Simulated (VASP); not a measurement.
## LiNbO3: single point with PBE

LiNbO3:

```
Li Nb O
1.0
     2.59484    1.66667    4.67218
    -2.59484    1.66667    4.67218
     0.00000   -3.33335    4.67218
Li Nb O
2 2 6
Direct
  0.28163 0.28163 0.28163
  0.78163 0.78163 0.78163
  0.00042 0.00042 0.00042
  0.50042 0.50042 0.50042
  0.11059 0.35797 0.72107
  0.72107 0.11059 0.35797
  0.35797 0.72107 0.11059
  0.22107 0.85797 0.61059
  0.85797 0.61059 0.22107
  0.61059 0.22107 0.85797
```

This cell differs from its parent crystal: strain +0.1125 x Voigt [0, 1, 0, 0, 0, 0].

| Property | Result |
| --- | --- |
| Program | VASP 6.6.1 |
| Task | single point |
| Functional | PBE |
| Potentials or basis | VASP PAW PBE potentials, release 64 (Li_sv, Nb_sv, O) |
| Cutoff | 520 eV |
| k mesh | 6 × 6 × 6 |
| Occupations | gaussian, width 0.05 eV |
| Spin | no spin polarisation |

The largest force is 1.485 eV/Å. The band gap on the k mesh is 2.79 eV, indirect (least direct gap 2.83 eV).

Forces in eV/Å, atoms in the order of the input:
```
Li  -0.029 -0.096 -0.050
Li   0.029 -0.096 -0.050
Nb  -1.149  0.279  0.798
Nb   1.149  0.279  0.798
O    0.788 -1.174 -0.292
O    0.277  1.414 -0.362
O   -0.647 -0.423 -0.094
O    0.647 -0.423 -0.094
O   -0.788 -1.174 -0.292
O   -0.277  1.414 -0.362
```

Levels at points of the mesh, in eV from the valence-band top:
```
           k point  band 31  band 32  band 33  band 34  band 35  band 36  band 37  band 38
(0.00, 0.00, 0.00)    -0.63    -0.22    -0.09    -0.06     2.87     2.87     3.16     4.03
(0.50, 0.00, 0.00)    -0.47    -0.37    -0.23     0.00     3.03     3.10     3.51     3.76
(0.50, 0.50, 0.00)    -0.86    -0.72    -0.62    -0.38     3.01     3.14     3.78     3.82
(0.00, 0.00, 0.50)    -0.37    -0.37    -0.11    -0.11     3.09     3.09     3.79     3.79
(0.50, 0.00, 0.50)    -0.83    -0.74    -0.44    -0.18     2.88     3.39     3.51     3.67
(0.50, 0.50, 0.50)    -0.49    -0.49    -0.33    -0.33     3.43     3.43     3.86     3.86
```

Run time: 18 min on 1 thread of AMD EPYC 7R43 64-Core Processor (Zen 3) (shared host), peak memory 0.42 GiB.

Caveat: the cell differs from its parent crystal (strain +0.1125 x Voigt [0, 1, 0, 0, 0, 0]); forces of over 1 eV/Å act on the atoms, so gaps and moduli don't describe the material at rest. A k mesh can miss the band edges.
